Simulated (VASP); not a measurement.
Runs of VASP 6.6.1 on Cr. The structure is that of space group Fddd (No. 70), or close to it. The cells are those of the table. 

```csv
cell,gap on the mesh (eV),pressure (GPa)
"a = 2.771, b = 2.771, c = 4.221 Å, angles 97.1, 97.1, 128.4°, 2 atoms",none,(a)
"a = 2.695, b = 2.695, c = 4.105 Å, angles 97.1, 97.1, 128.4°, 2 atoms",none,21.9
"a = 2.733, b = 2.733, c = 4.164 Å, angles 97.1, 97.1, 128.4°, 2 atoms",none,9.7
"a = 2.655, b = 2.655, c = 4.045 Å, angles 97.1, 97.1, 128.4°, 2 atoms",none,37.1
```

Alike in all rows: task single point; level BLYP; potentials or basis VASP PAW PBE potentials, release 64 (Cr_pv); no spin polarisation; k mesh 17 × 17 × 9; cutoff (eV) 520; smearing fermi-dirac 0.1 eV.

Q: Estimate the missing entries.

A: (a) -0.2.

Caveats: the PAW data sets were made with another functional, which shifts forces and pressure a little; the run has no spin polarisation; the cell stands under pressure (at least some runs).

A gap of «none» marks levels without a gap at the run's occupations.

Timing: 4 timed runs behind this (BLYP single point; inputs of 2 atoms) took 98 s to 1.9 min of wall time each, on one MPI rank of Intel Xeon 6975P-C (Granite Rapids). Launch command: `mpirun -np 1 vasp_std > vasp.out`. The hosts were shared with other jobs.
